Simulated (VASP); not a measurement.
# InGaP2 (P-4m2) in VASP: notebook

The runs below take InGaP2 through single point, with PBE.

All numbers are computed with VASP 6.6.1; they aren't measurements. Logs are shortened: lines on timing, memory, paths and dates and some standing lists are left out, and cuts for length are marked.

**1. The cell of the first run**

The structure is tetragonal, space group P-4m2 (No. 115). The conventional cell has a = 3.962 Å, b = 3.962 Å, c = 5.642 Å, α = 90.00°, β = 90.00°, γ = 90.00°. Ga (site symmetry -4m2) has 4 P at 2.37 Å within 3.1 Å. Within 3.1 Å of P (site symmetry 2mm) lie 2 Ga at 2.37 Å and 2 In at 2.50 Å. Within 3.3 Å of In (site symmetry -4m2) lie 4 P at 2.50 Å.

**2. Single point, PBE (volume changed by -6%)**

INCAR

```
PREC = Accurate
ENCUT = 500
EDIFF = 1E-6
ISMEAR = 0
SIGMA = 0.01
LREAL = False
LASPH = True
NELM = 120
ALGO = Normal
ISIF = 2
LWAVE = False
LCHARG = False
GGA = PE
NBANDS = 26
GGA_COMPAT = False
```

KPOINTS

```
Automatic mesh
0
Gamma
  6 6 4
```

POSCAR

```
InGaP2
1.0
    3.9615325209      0.0000000000      0.0000000000
    0.0000000000      3.9615325209      0.0000000000
    0.0000000000      0.0000000000      5.6420633327
Ga P In
1 2 1
Direct
    0.0000000000      0.0000000000      0.0000000000
    0.0000000000      0.5000000000      0.2291933904
    0.5000000000      0.0000000000      0.7708066096
    0.5000000000      0.5000000000      0.5000000000
```

Potentials or basis: VASP PAW PBE potentials, release 64 (Ga_d, P, In_d).

Command:

```
cat potpaw_PBE.64/Ga_d/POTCAR potpaw_PBE.64/P/POTCAR potpaw_PBE.64/In_d/POTCAR > POTCAR
mpirun -np 1 vasp_std > vasp.out
```

OUTCAR:

```text
PREC = Accurate
   ENCUT = 500
   EDIFF = 1E-6
   ISMEAR = 0
   LREAL = False
   LASPH = True
   NELM = 120
   ISIF = 2
   GGA = PE

 ion  position               nearest neighbor table
   1  0.000  0.000  0.000-   2 2.37   3 2.37   2 2.37   3 2.37
   2  0.000  0.500  0.229-   1 2.37   1 2.37   4 2.50   4 2.50
   3  0.500  0.000  0.771-   1 2.37   1 2.37   4 2.50   4 2.50
   4  0.500  0.500  0.500-   2 2.50   3 2.50   3 2.50   2 2.50

  LATTYP: Found a simple tetragonal cell.
 ALAT       =     3.9615325209
 C/A-ratio  =     1.4242122974

  Lattice vectors:

 A1 = (   3.9615325209,   0.0000000000,   0.0000000000)
 A2 = (   0.0000000000,   3.9615325209,   0.0000000000)
 A3 = (   0.0000000000,   0.0000000000,   5.6420633327)

Analysis of symmetry for initial positions (statically):
=====================================================================
 Subroutine PRICEL returns:
 Original cell was already a primitive cell.

 Routine SETGRP: Setting up the symmetry group for a
 simple tetragonal supercell.

 Subroutine GETGRP returns: Found  8 space group operations
 (whereof  8 operations were pure point group operations)
 out of a pool of 16 trial point group operations.

The static configuration has the point symmetry D_2d.

Analysis of symmetry for dynamics (positions and initial velocities):
=====================================================================
 Subroutine PRICEL returns:
 Original cell was already a primitive cell.

 Routine SETGRP: Setting up the symmetry group for a
 simple tetragonal supercell.

 Subroutine GETGRP returns: Found  8 space group operations
 (whereof  8 operations were pure point group operations)
 out of a pool of 16 trial point group operations.

The dynamic configuration has the point symmetry D_2d.

 Subroutine INISYM returns: Found  8 space group operations
 (whereof  8 operations are pure point group operations),
 and found     1 'primitive' translations

----------------------------------------------------------------------------------------

                                     Primitive cell

  volume of cell :      88.5451

  direct lattice vectors                    reciprocal lattice vectors
     3.961532521  0.000000000  0.000000000     0.252427563  0.000000000  0.000000000
     0.000000000  3.961532521  0.000000000     0.000000000  0.252427563  0.000000000
     0.000000000  0.000000000  5.642063333     0.000000000  0.000000000  0.177240123

  length of vectors
     3.961532521  3.961532521  5.642063333     0.252427563  0.252427563  0.177240123

  position of ions in fractional coordinates (direct lattice)
     0.000000000  0.000000000  0.000000000
     0.000000000  0.500000000  0.229193390
     0.500000000  0.000000000  0.770806610
     0.500000000  0.500000000  0.500000000

  ion indices of the primitive-cell ions
   primitive index   ion index
                 1           1
                 2           2
                 3           3
                 4           4

----------------------------------------------------------------------------------------

 KPOINTS: Automatic mesh

Automatic generation of k-mesh.
 Grid dimensions read from file:
 generate k-points for:    6    6    4

 Generating k-lattice:

  Cartesian coordinates                     Fractional coordinates (reciprocal lattice)
     0.042071261  0.000000000  0.000000000     0.166666667  0.000000000  0.000000000
     0.000000000  0.042071261  0.000000000     0.000000000  0.166666667  0.000000000
     0.000000000  0.000000000  0.044310031     0.000000000  0.000000000  0.250000000

  Length of vectors
     0.042071261  0.042071261  0.044310031

  Shift w.r.t. Gamma in fractional coordinates (k-lattice)
     0.000000000  0.000000000  0.000000000

 Subroutine IBZKPT returns following result:
 ===========================================

 Found     30 irreducible k-points:

 Following reciprocal coordinates:
            Coordinates               Weight
  0.000000  0.000000  0.000000      1.000000
  0.166667  0.000000  0.000000      4.000000
  0.333333  0.000000  0.000000      4.000000
  0.500000  0.000000  0.000000      2.000000
  0.166667  0.166667  0.000000      4.000000
  0.333333  0.166667  0.000000      8.000000
[... 16 lines left out ...]
  0.333333  0.000000  0.500000      4.000000
  0.500000  0.000000  0.500000      2.000000
 [... further k-points ...]
   k-points           NKPTS =     30   k-points in BZ     NKDIM =     30   number of bands    NBANDS=     26
   number of dos      NEDOS =    301   number of ions     NIONS =      4
   total plane-waves  NPLWV =  37800
   dimension x,y,z NGX =    30 NGY =   30 NGZ =   42
   dimension x,y,z NGXF=    60 NGYF=   60 NGZF=   84
   ions per type =               1   2   1
   NGX,Y,Z   is equivalent  to a cutoff of  12.59, 12.59, 12.38 a.u.
   NGXF,Y,Z  is equivalent  to a cutoff of  25.18, 25.18, 24.75 a.u.
 SYSTEM =  unknown system
   PREC   = accura    normal or accurate (medium, high low for compatibility)
   ISTART =      0    job   : 0-new  1-cont  2-samecut
   ICHARG =      2    charge: 1-file 2-atom 10-const
   ISPIN  =      1    spin polarized calculation?
   LNONCOLLINEAR =      F non collinear calculations
   LSORBIT =      F    spin-orbit coupling
   LASPH  =      T    aspherical Exc in radial PAW
   ENCUT  =  500.0 eV  36.75 Ry    6.06 a.u.   7.22  7.22 10.29*2*pi/ulx,y,z
   NELM   =    120;   NELMIN=  2; NELMDL= -5     # of ELM steps
   EDIFF  = 0.1E-05   stopping-criterion for ELM
   LREAL  =      F    real-space projection
   EDIFFG = 0.1E-04   stopping-criterion for IOM
   NSW    =      0    number of steps for IOM
   IBRION =     -1    ionic relax: 0-MD 1-quasi-New 2-CG
   NFREE  =      0    steps in history (QN), initial steepest desc. (CG)
   ISIF   =      2    stress and relaxation
   ISYM   =      2    0-nonsym 1-usesym 2-fastsym
   POTIM  = 0.5000    time-step for ionic-motion
   TEBEG  =    0.0;   TEEND  =   0.0 temperature during run
   PSTRESS=    0.0 pullay stress
   NELECT =      36.0000    total number of electrons
   NUPDOWN=      -1.0000    fix difference up-down
   EMIN   =  10.00;   EMAX   =-10.00  energy-range for DOS
   EFERMI =   0.00;   METHOD = LEGACY
   ISMEAR =     0;   SIGMA  =   0.01  broadening in eV -4-tet -1-fermi 0-gaus
   EFERMI_NEDOS =   21; number of points for ismear=-14 and -15
   IALGO  =     38    algorithm
   IMIX   =      4    mixing-type and parameters
     AMIX     =   0.40;   BMIX     =  1.00
     AMIX_MAG =   1.60;   BMIX_MAG =  1.00
  volume/ion in A,a.u.               =      22.14       149.38
  Fermi-wavevector in a.u.,A,eV,Ry     =   1.212795  2.291851 20.012437  1.470873
  Thomas-Fermi vector in A             =   2.348268
   LORBIT       =      0    0 simple, 1 ext, 2 COOP (PROOUT), +10 PAW based schemes
   GGA     = PE    functional components
   LHFCALC =     F    Hartree Fock is set to
   AEXX    =    0.0000 exact exchange contribution
   IVDW    =     0    specifies the selected vdW correction
   LEPSILON=     F    determine dielectric tensor
   LRPA    =     F    only Hartree local field effects (RPA)
 non-spin polarized calculation
 Gauss-broadening in eV      SIGMA  =   0.01
  energy-cutoff  :      500.00
  volume of cell :       88.55
 maximum number of plane-waves:      2264
 NGX is ok and might be reduce to    30
   NGX = 15   NGY = 15   NGZ = 21

 number of electron      36.0000003 magnetization

 Free energy of the ion-electron system (eV)
  ---------------------------------------------------
  ext. energy  EPLUGINS =         0.00000000
  ---------------------------------------------------
  free energy    TOTEN  =       -17.34548788 eV

  energy without entropy =      -17.34548788  energy(sigma->0) =      -17.34548788

 E-fermi :   5.3427     XC(G=0):  -9.6537

 val. band max:        5.2840649798   @ k =   0.0000   0.0000   0.0000
 cond. band min:       6.4022138662   @ k =   0.0000   0.0000   0.0000
 fundamental gap:      1.1181488864
 Fermi energy:         5.3426690270

 k-point     1 :       0.0000    0.0000    0.0000
  band No.  band energies     occupation
      1      -9.4755      2.00000
      2      -9.3856      2.00000
      3      -9.3856      2.00000
      4      -9.3412      2.00000
      5      -9.2926      2.00000
      6      -9.1024      2.00000
[... 18 lines left out ...]
     25      13.8734      0.00000
     26      14.6282      0.00000

 k-point     2 :       0.1667    0.0000    0.0000
  band No.  band energies     occupation
      1      -9.4680      2.00000
      2      -9.3967      2.00000
      3      -9.3843      2.00000
      4      -9.3368      2.00000
      5      -9.2953      2.00000
      6      -9.0868      2.00000
[... 18 lines left out ...]
     25      13.6152      0.00000
     26      13.8222      0.00000

 k-point     3 :       0.3333    0.0000    0.0000
  band No.  band energies     occupation
      1      -9.4544      2.00000
      2      -9.4177      2.00000
      3      -9.3816      2.00000
      4      -9.3280      2.00000
      5      -9.3007      2.00000
      6      -9.0654      2.00000
[... 18 lines left out ...]
     25      12.3366      0.00000
     26      12.8759      0.00000

 k-point     4 :       0.5000    0.0000    0.0000
  band No.  band energies     occupation
      1      -9.4480      2.00000
      2      -9.4281      2.00000
      3      -9.3802      2.00000
      4      -9.3235      2.00000
      5      -9.3034      2.00000
      6      -9.0666      2.00000
[... 18 lines left out ...]
     25      11.3767      0.00000
     26      11.7198      0.00000

 k-point     5 :       0.1667    0.1667    0.0000
  band No.  band energies     occupation
      1      -9.4622      2.00000
      2      -9.4070      2.00000
      3      -9.3827      2.00000
      4      -9.3337      2.00000
      5      -9.2984      2.00000
      6      -9.0714      2.00000
[... 18 lines left out ...]
     25      12.4944      0.00000
     26      12.5391      0.00000

 k-point     6 :       0.3333    0.1667    0.0000
  band No.  band energies     occupation
      1      -9.4538      2.00000
      2      -9.4265      2.00000
      3      -9.3781      2.00000
      4      -9.3266      2.00000
      5      -9.3047      2.00000
      6      -9.0526      2.00000
[... 427 lines left out ...]
 k-point    21 :       0.0000    0.0000    0.5000
  band No.  band energies     occupation
      1      -9.4650      2.00000
      2      -9.3821      2.00000
      3      -9.3821      2.00000
      4      -9.3395      2.00000
      5      -9.2922      2.00000
      6      -9.1353      2.00000
[... 18 lines left out ...]
     25      11.8501      0.00000
     26      12.1238      0.00000

 k-point    22 :       0.1667    0.0000    0.5000
  band No.  band energies     occupation
      1      -9.4603      2.00000
      2      -9.3956      2.00000
      3      -9.3822      2.00000
      4      -9.3354      2.00000
      5      -9.2958      2.00000
      6      -9.1147      2.00000
[... 18 lines left out ...]
     25      11.3027      0.00000
     26      11.6228      0.00000

 k-point    23 :       0.3333    0.0000    0.5000
  band No.  band energies     occupation
      1      -9.4538      2.00000
      2      -9.4188      2.00000
      3      -9.3822      2.00000
      4      -9.3280      2.00000
      5      -9.3028      2.00000
      6      -9.0840      2.00000
[... 18 lines left out ...]
     25      12.0759      0.00000
     26      12.6935      0.00000

 k-point    24 :       0.5000    0.0000    0.5000
  band No.  band energies     occupation
      1      -9.4526      2.00000
      2      -9.4286      2.00000
      3      -9.3823      2.00000
      4      -9.3247      2.00000
      5      -9.3062      2.00000
      6      -9.0779      2.00000
[... 18 lines left out ...]
     25      12.7997      0.00000
     26      13.1201      0.00000

 [... further k-points ...]
[... 5 lines left out ...]
  --------------------------------------------------------------------------------------
  -------------------------------------------------------------------------------------
  Total        2.6053616      2.6053616      2.6504577      0.0000000      0.0000000     -0.0000000
  in kB       47.1426706     47.1426706     47.9586610      0.0000000      0.0000000     -0.0000000
  external PRESSURE =      47.4146674 kB  Pullay stress =       0.0000000 kB

 VOLUME and BASIS-vectors are now :
 -----------------------------------------------------------------------------
  energy-cutoff  :      500.00
  volume of cell :       88.55
      direct lattice vectors                 reciprocal lattice vectors
     3.961532521  0.000000000  0.000000000     0.252427563  0.000000000  0.000000000
     0.000000000  3.961532521  0.000000000     0.000000000  0.252427563  0.000000000
     0.000000000  0.000000000  5.642063333     0.000000000  0.000000000  0.177240123

 POSITION                                       TOTAL-FORCE (eV/Angst)
 -----------------------------------------------------------------------------------
      0.00000      0.00000      0.00000        -0.000000     -0.000000      0.000000
      0.00000      1.98077      1.29312         0.000000     -0.000000     -0.066672
      1.98077      0.00000      4.34894        -0.000000     -0.000000      0.066672
      1.98077      1.98077      2.82103        -0.000000      0.000000      0.000000
 -----------------------------------------------------------------------------------
    total drift:                                0.000000      0.000000      0.000000

  FREE ENERGIE OF THE ION-ELECTRON SYSTEM (eV)
  ---------------------------------------------------
  free  energy   TOTEN  =       -17.3454878782 eV

  energy  without entropy=      -17.3454878782  energy(sigma->0) =      -17.34548788
```

It took 38 s on 1 thread of Intel Xeon 6975P-C (Granite Rapids), shared host; peak memory 0.22 GiB.

Results:

- Free energy: -17.3455 eV
- Pressure: 4.7 GPa
- Largest force: 0.067 eV/Å
- Band gap on the k mesh: 1.12 eV, direct

Forces in eV/Å, atoms in the order of the input:
```
Ga   0.000  0.000  0.000
P    0.000  0.000 -0.067
P    0.000  0.000  0.067
In   0.000  0.000  0.000
```

Stress tensor (GPa, compression positive):
```
4.71 0.00 0.00
0.00 4.71 0.00
0.00 0.00 4.80
```

Levels at points of the mesh, in eV from the valence-band top:
```csv
k point,band 15,band 16,band 17,band 18,band 19,band 20,band 21,band 22
"(0.00, 0.00, 0.00)",-2.68,-0.19,0.00,0.00,1.12,1.70,2.09,3.97
"(0.50, 0.00, 0.00)",-3.39,-3.12,-1.54,-0.87,2.50,3.68,4.97,5.32
"(0.50, 0.50, 0.00)",-2.81,-2.62,-2.62,-2.42,1.61,1.61,1.81,2.16
"(0.00, 0.00, 0.50)",-2.01,-2.01,-1.27,-1.27,2.10,2.14,3.36,3.80
"(0.50, 0.00, 0.50)",-1.50,-1.15,-1.11,-0.76,1.26,1.81,4.34,4.70
"(0.50, 0.50, 0.50)",-3.46,-3.34,-3.31,-3.31,4.45,4.45,4.53,4.71
```

Caveat: spin-orbit coupling is left out, which moves the levels of the heavy elements. A k mesh can miss the band edges.

[end of part 1 of 3]
